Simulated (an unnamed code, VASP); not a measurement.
# BiPt in VASP and in the unnamed code

```
Bi Pt
1.0
     4.31500    0.00000    0.00000
    -2.15750    3.73690    0.00000
     0.00000    0.00000    5.49000
Bi Pt
2 2
Direct
  0.35223 0.68582 0.25111
  0.64384 0.29460 0.73973
  0.99747 0.98134 0.02298
  0.97610 0.99019 0.47349
```

Alike in both runs: task single point; functional LDA; k mesh 4 × 4 × 3; occupations fermi-dirac, width 0.1 eV; no spin polarisation.

```csv
,VASP,unnamed code
version,VASP 6.6.1,unnamed code
potentials or method,"VASP PAW LDA potentials, release 64 (Bi_d, Pt), cutoff 520 eV","plane waves, PAW"
valence electrons in the cell,50,66
```

VASP gave:

```
pressure (GPa)                                                : 4.6
traceless stress, the component that is largest in VASP (GPa) : -4.34
rms of the force components (eV/Å)                            : 1.573
```

What did the unnamed code give for the same quantities?

Pressure (GPa): 4.2; traceless stress, the component that is largest in VASP (GPa): -4.21; rms of the force components (eV/Å): 1.556.

LDA's correlation is that of Perdew and Zunger in VASP and of Perdew and Wang (1992) in the unnamed code. Atom by atom the forces differ by 0.018 eV/Å (rms over components). VASP's potentials hold 50 valence electrons a cell and the unnamed code's 66, so a difference there can come from the potentials and not from the codes. The unnamed code's warnings: stress scf threshold loose.

The k mesh is coarse, so the values compare programs but aren't converged. Spin-orbit coupling is off throughout.
